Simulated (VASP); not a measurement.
# Al (P6_3/mmc) in VASP: a series of runs, part 2 of 2

VASP 6.6.1. Earlier steps stand in the parts before.

**4. Relaxation of cell and atoms, r2SCAN, target pressure 40 GPa, at which the enthalpy is minimised**

This run uses another cell than the first one, of 16.54 Å³/atom.

POSCAR

```
Al
1.0
    2.8600000000      0.0000000000      0.0000000000
   -1.4300000000      2.4768326548      0.0000000000
    0.0000000000      0.0000000000      4.6703800000
Al
2
Direct
    0.3333333333      0.6666666667      0.2500000000
    0.6666666667      0.3333333333      0.7500000000
```

INCAR.step1

```
PREC = Accurate
ENCUT = 550
ISMEAR = -1
SIGMA = 0.1
LREAL = False
LASPH = True
NELM = 120
GGA = PE
ALGO = Normal
EDIFF = 1E-5
LWAVE = True
LCHARG = False
GGA_COMPAT = False
IBRION = 2
ISIF = 3
EDIFFG = -0.005
NELMIN = 4
NSW = 100
```

INCAR.step2

```
PREC = Accurate
ENCUT = 550
EDIFF = 1E-7
ISMEAR = -1
SIGMA = 0.1
LREAL = False
LASPH = True
NELM = 120
ALGO = Normal
ISIF = 3
LWAVE = False
LCHARG = False
METAGGA = R2SCAN
LMIXTAU = True
IBRION = 2
NSW = 60
EDIFFG = -0.02
PSTRESS = 400.0
ISTART = 1
GGA_COMPAT = False
NELMIN = 4
```

KPOINTS

```
regular mesh
0
Gamma
  9 9 5
```

Potentials or basis: VASP PAW PBE potentials, release 64 (Al).

Run with:

```console
$ cat potpaw_PBE.64/Al/POTCAR > POTCAR
$ cp INCAR.step1 INCAR
$ mpirun -np 1 vasp_std > vasp.out
$ cp INCAR.step2 INCAR
$ mpirun -np 1 vasp_std > vasp.out
```

OUTCAR:

```text
PREC = Accurate
   ENCUT = 550
   EDIFF = 1E-7
   ISMEAR = -1
   LREAL = False
   LASPH = True
   NELM = 120
   ISIF = 3
   METAGGA = R2SCAN
   IBRION = 2
   NSW = 60
   EDIFFG = -0.02
   PSTRESS = 400.0
   ISTART = 1
   NELMIN = 4

 ion  position               nearest neighbor table
   1  0.333  0.667  0.250-   2 2.86   2 2.86   2 2.86   2 2.86   2 2.86   2 2.86
   2  0.667  0.333  0.750-   1 2.86   1 2.86   1 2.86   1 2.86   1 2.86   1 2.86

  LATTYP: Found a hexagonal cell.
 ALAT       =     2.8600000000
 C/A-ratio  =     1.6330000000

  Lattice vectors:

 A1 = (   2.8600000000,   0.0000000000,   0.0000000000)
 A2 = (  -1.4300000000,   2.4768326548,   0.0000000000)
 A3 = (   0.0000000000,   0.0000000000,   4.6703800000)

Analysis of symmetry for initial positions (statically):
=====================================================================
 Subroutine PRICEL returns:
 Original cell was already a primitive cell.

 Routine SETGRP: Setting up the symmetry group for a
 hexagonal supercell.

 Subroutine GETGRP returns: Found 24 space group operations
 (whereof 12 operations were pure point group operations)
 out of a pool of 24 trial point group operations.

The static configuration has the point symmetry D_3d.
 The point group associated with its full space group is D_6h.

Analysis of symmetry for dynamics (positions and initial velocities):
=====================================================================
 Subroutine PRICEL returns:
 Original cell was already a primitive cell.

 Routine SETGRP: Setting up the symmetry group for a
 hexagonal supercell.

 Subroutine GETGRP returns: Found 24 space group operations
 (whereof 12 operations were pure point group operations)
 out of a pool of 24 trial point group operations.

The dynamic configuration has the point symmetry D_3d.
 The point group associated with its full space group is D_6h.

 Subroutine INISYM returns: Found 24 space group operations
 (whereof 12 operations are pure point group operations),
 and found     1 'primitive' translations

----------------------------------------------------------------------------------------

                                     Primitive cell

  volume of cell :      33.0838

  direct lattice vectors                    reciprocal lattice vectors
     2.860000000  0.000000000  0.000000000     0.349650350  0.201870723  0.000000000
    -1.430000000  2.476832655  0.000000000     0.000000000  0.403741447  0.000000000
     0.000000000  0.000000000  4.670380000     0.000000000  0.000000000  0.214115340

  length of vectors
     2.860000000  2.860000000  4.670380000     0.403741447  0.403741447  0.214115340

  position of ions in fractional coordinates (direct lattice)
     0.333333333  0.666666667  0.250000000
     0.666666667  0.333333333  0.750000000

  ion indices of the primitive-cell ions
   primitive index   ion index
                 1           1
                 2           2

----------------------------------------------------------------------------------------

 KPOINTS: regular mesh

Automatic generation of k-mesh.
 Grid dimensions read from file:
 generate k-points for:    9    9    5

 Generating k-lattice:

  Cartesian coordinates                     Fractional coordinates (reciprocal lattice)
     0.038850039  0.022430080  0.000000000     0.111111111 -0.000000000  0.000000000
     0.000000000  0.044860161  0.000000000     0.000000000  0.111111111  0.000000000
     0.000000000  0.000000000  0.042823068     0.000000000  0.000000000  0.200000000

  Length of vectors
     0.044860161  0.044860161  0.042823068

  Shift w.r.t. Gamma in fractional coordinates (k-lattice)
     0.000000000  0.000000000  0.000000000

 Subroutine IBZKPT returns following result:
 ===========================================

 Found     36 irreducible k-points:

 Following reciprocal coordinates:
            Coordinates               Weight
  0.000000  0.000000  0.000000      1.000000
  0.111111  0.000000  0.000000      6.000000
  0.222222  0.000000  0.000000      6.000000
  0.333333 -0.000000  0.000000      6.000000
  0.444444  0.000000  0.000000      6.000000
  0.111111  0.111111  0.000000      6.000000
[... 16 lines left out ...]
  0.333333  0.222222  0.200000     24.000000
  0.333333  0.333333  0.200000      4.000000
 [... further k-points ...]
   k-points           NKPTS =     36   k-points in BZ     NKDIM =     36   number of bands    NBANDS=      7
   number of dos      NEDOS =    301   number of ions     NIONS =      2
   total plane-waves  NPLWV =  20736
   dimension x,y,z NGX =    24 NGY =   24 NGZ =   36
   dimension x,y,z NGXF=    48 NGYF=   48 NGZF=   72
   ions per type =               2
   NGX,Y,Z   is equivalent  to a cutoff of  13.95, 13.95, 12.81 a.u.
   NGXF,Y,Z  is equivalent  to a cutoff of  27.90, 27.90, 25.63 a.u.
 SYSTEM =  unknown system
   PREC   = accura    normal or accurate (medium, high low for compatibility)
   ISTART =      1    job   : 0-new  1-cont  2-samecut
   ICHARG =      0    charge: 1-file 2-atom 10-const
   ISPIN  =      1    spin polarized calculation?
   LNONCOLLINEAR =      F non collinear calculations
   LSORBIT =      F    spin-orbit coupling
   LASPH  =      T    aspherical Exc in radial PAW
   ENCUT  =  550.0 eV  40.42 Ry    6.36 a.u.   5.47  5.47  8.93*2*pi/ulx,y,z
   NELM   =    120;   NELMIN=  4; NELMDL=  0     # of ELM steps
   EDIFF  = 0.1E-06   stopping-criterion for ELM
   LREAL  =      F    real-space projection
   EDIFFG = -.2E-01   stopping-criterion for IOM
   NSW    =     60    number of steps for IOM
   IBRION =      2    ionic relax: 0-MD 1-quasi-New 2-CG
   NFREE  =      1    steps in history (QN), initial steepest desc. (CG)
   ISIF   =      3    stress and relaxation
   ISYM   =      2    0-nonsym 1-usesym 2-fastsym
   POTIM  = 0.5000    time-step for ionic-motion
   TEBEG  =    0.0;   TEEND  =   0.0 temperature during run
   PSTRESS=  400.0 pullay stress
   NELECT =       6.0000    total number of electrons
   NUPDOWN=      -1.0000    fix difference up-down
   EMIN   =  10.00;   EMAX   =-10.00  energy-range for DOS
   EFERMI =   0.00;   METHOD = LEGACY
   ISMEAR =    -1;   SIGMA  =   0.10  broadening in eV -4-tet -1-fermi 0-gaus
   EFERMI_NEDOS =   21; number of points for ismear=-14 and -15
   IALGO  =     38    algorithm
   IMIX   =      4    mixing-type and parameters
     AMIX     =   0.40;   BMIX     =  1.00
     AMIX_MAG =   1.60;   BMIX_MAG =  1.00
  volume/ion in A,a.u.               =      16.54       111.63
  Fermi-wavevector in a.u.,A,eV,Ry     =   0.926660  1.751133 11.683298  0.858698
  Thomas-Fermi vector in A             =   2.052646
   LORBIT       =      0    0 simple, 1 ext, 2 COOP (PROOUT), +10 PAW based schemes
   METAGGA = R2SCAN    functional components
   LHFCALC =     F    Hartree Fock is set to
   AEXX    =    0.0000 exact exchange contribution
   IVDW    =     0    specifies the selected vdW correction
   LEPSILON=     F    determine dielectric tensor
   LRPA    =     F    only Hartree local field effects (RPA)
 conjugate gradient relaxation of ions
 non-spin polarized calculation
  energy-cutoff  :      550.00
  volume of cell :       33.08
 maximum number of plane-waves:       990
 NGX is ok and might be reduce to    24

--------------------------------------- Ionic step        1  -------------------------------------------

 number of electron       6.0000000 magnetization

 Free energy of the ion-electron system (eV)
  ---------------------------------------------------
  ext. energy  EPLUGINS =         0.00000000
  ---------------------------------------------------
  free energy    TOTEN  =       -13.39676028 eV

  energy without entropy =      -13.36977801  energy(sigma->0) =      -13.38326915

 E-fermi :   8.0159     XC(G=0): -10.9063

 val. band max:        7.7901674312   @ k =   0.3333   0.2222   0.2000
 cond. band min:       8.0763253575   @ k =   0.2222   0.2222   0.0000
 fundamental gap:      0.2861579263
 Fermi energy:         8.0158925872

 k-point     1 :       0.0000    0.0000    0.0000
  band No.  band energies     occupation
      1      -3.8397      2.00000
      2       2.9965      2.00000
      3       3.4594      2.00000
      4      19.3002      0.00000
      5      19.3002      0.00000
      6      19.6256      0.00000
      7      20.7641      0.00000
[... 531 lines left out ...]
  enthalpy is  TOTEN    =        -6.5255977052 eV   P V=        6.1753220786

--------------------------------------- Ionic step        9  -------------------------------------------

 number of electron       6.0000000 magnetization

 Free energy of the ion-electron system (eV)
  ---------------------------------------------------
  ext. energy  EPLUGINS =         0.00000000
  ---------------------------------------------------
  free energy    TOTEN  =       -12.68507023 eV

  energy without entropy =      -12.66131997  energy(sigma->0) =      -12.67319510

 E-fermi :  11.4123     XC(G=0): -12.0345

 val. band max:       11.2702187570   @ k =   0.3333   0.1111   0.0000
 cond. band min:      11.4627465886   @ k =   0.2222   0.2222   0.0000
 fundamental gap:      0.1925278315
 Fermi energy:        11.4123140423

 k-point     1 :       0.0000    0.0000    0.0000
  band No.  band energies     occupation
      1      -2.6572      2.00000
      2       4.9173      2.00000
      3       5.9940      2.00000
      4      25.2367      0.00000
      5      25.2367      0.00000
      6      25.2727      0.00000
      7      25.9584      0.00000
[... 259 lines left out ...]
  FREE ENERGIE OF THE ION-ELECTRON SYSTEM (eV)
  ---------------------------------------------------
  free  energy   TOTEN  =       -12.6850702307 eV

  energy  without entropy=      -12.6613199726  energy(sigma->0) =      -12.67319510

  enthalpy is  TOTEN    =        -6.5257300228 eV   P V=        6.1593402079

 reached required accuracy - stopping structural energy minimisation
```

It took 3.5 min on 1 thread of Intel Xeon 8481C, shared host; peak memory 0.16 GiB.

What came out:

- Free energy: -12.6851 eV
- Relaxed volume: 12.34 Å³/atom
- Relaxed cell: a = 2.567 Å, b = 2.567 Å, c = 4.323 Å, α = 90.00°, β = 90.00°, γ = 120.00°
- Space group after relaxing (to 0.1 Å): P6_3/mmc (No. 194)
- Energy change on relaxing (the run minimises the enthalpy): +355.8 meV/atom
- Ionic steps: 9
- Pressure after relaxing: 39.9 GPa
- Band gap on the k mesh: zero (bands 3 and 4 overlap by 5.43 eV)

The path:
```
step  energy change (eV)  largest force (eV/Å)  pressure (GPa)  volume (Å³)
   1              0.0000                0.0000           -2.74        33.08
   2              6.7995                0.0000          244.27        16.13
   3              0.5329                0.0000           32.39        25.50
   4              0.6643                0.0000           37.54        24.90
   5              0.7323                0.0000           40.13        24.62
   6              0.7271                0.0000           40.40        24.61
   7              0.7273                0.0000           40.50        24.61
   8              0.6958                0.0000           39.31        24.73
   9              0.7117                0.0000           39.91        24.67
```

Final structure:
```cif
data_structure
_symmetry_space_group_name_H-M 'P 1'
_symmetry_Int_Tables_number 1
_cell_length_a 2.5672
_cell_length_b 2.5672
_cell_length_c 4.3225
_cell_angle_alpha 90.000
_cell_angle_beta 90.000
_cell_angle_gamma 120.000
_cell_volume 24.67
loop_
_atom_site_label
_atom_site_type_symbol
_atom_site_fract_x
_atom_site_fract_y
_atom_site_fract_z
_atom_site_occupancy
Al1 Al 0.33333 0.66667 0.25000 1
Al2 Al 0.66667 0.33333 0.75000 1
```

Caveat: the cell is relaxed towards a set pressure, so the run minimises the enthalpy, not the energy; the volume moved by over 15 % at a fixed basis, so the end points are rough; the PAW data sets were made with another functional, which shifts forces and pressure a little.

**5. Summary**

| task | cell | gap on the mesh (eV) | pressure (GPa) |
| --- | --- | --- | --- |
| single point | a = 2.652, b = 2.652, c = 4.494 Å, angles 90.0, 90.0, 120.0°, 2 atoms | none | 19.5 |
| single point | a = 2.569, b = 2.569, c = 4.326 Å, angles 90.0, 90.0, 120.0°, 2 atoms | none | 39.4 |
| relaxation of cell and atoms | relaxed to 40 GPa from a = 2.860, b = 2.860, c = 4.670 Å, angles 90.0, 90.0, 120.0°, 2 atoms | none | 39.9 |

Alike in all rows: level r2SCAN; potentials or basis VASP PAW PBE potentials, release 64 (Al); no spin polarisation; k mesh 9 × 9 × 5; cutoff (eV) 550; smearing fermi-dirac 0.1 eV.

Caveats: the PAW data sets were made with another functional, which shifts forces and pressure a little; the cell stands under pressure (at least some runs); the cell is relaxed towards a set pressure, so the run minimises the enthalpy, not the energy (at least some runs); the volume moved by over 15 % at a fixed basis, so the end points are rough (at least some runs).

Absolute energies hang on the potentials; compare differences alone.

The gap in the log of VASP goes by the Fermi energy; the results here count the filled bands.